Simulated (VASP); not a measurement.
# Nb3C2: single point with PBE

The system is Nb3C2.

```
CELL_PARAMETERS angstrom
4.32546 0.00000 0.00000
0.00000 4.32546 0.00000
0.00000 0.00000 4.32546
ATOMIC_POSITIONS crystal
Nb 0.50000 0.00000 0.00000
Nb 0.00000 0.50000 0.00000
Nb 0.00000 0.00000 0.50000
C 0.00000 0.00000 0.00000
C 0.50000 0.50000 0.50000
```

The cell was generated, and may not be a known phase.

```yaml
Program: VASP 6.6.1
Task: single point
Functional: PBE
Potentials_or_basis: VASP PAW PBE potentials, release 64 (Nb_sv, C)
Cutoff: 520 eV
k_mesh: 4 × 4 × 4
Occupations: gaussian, width 0.1 eV
Spin: no spin polarisation
```

```
Pressure               : -15.5 GPa
Band gap on the k mesh : zero (an odd number of electrons rules out a gap without spin polarisation)
```

Levels at points of the mesh, in eV from the Fermi level:
```tsv
k point	band 19	band 20	band 21	band 22	band 23	band 24	band 25	band 26	band 27	band 28
(0.00, 0.00, 0.00)	-2.28	-1.90	-1.90	-1.90	-0.71	-0.33	-0.33	-0.33	1.36	1.36
(0.50, 0.00, 0.00)	-2.55	-2.55	-2.30	-0.76	-0.06	0.49	0.59	0.63	0.63	1.63
(0.50, 0.50, 0.00)	-3.05	-2.80	-0.42	-0.42	-0.26	-0.26	0.94	1.02	1.21	1.76
(0.50, 0.50, 0.50)	-2.00	-2.00	-0.37	-0.37	-0.37	-0.28	-0.28	-0.28	-0.11	2.09
```

Wall time 14 s on 1 thread of Intel(R) Xeon(R) 6975P-C (Granite Rapids), with other jobs on the host, peak memory 0.18 GiB.

Caveat: the k points lie up to 0.36 Å⁻¹ apart, too coarse for converged energies and pressures of a metal.
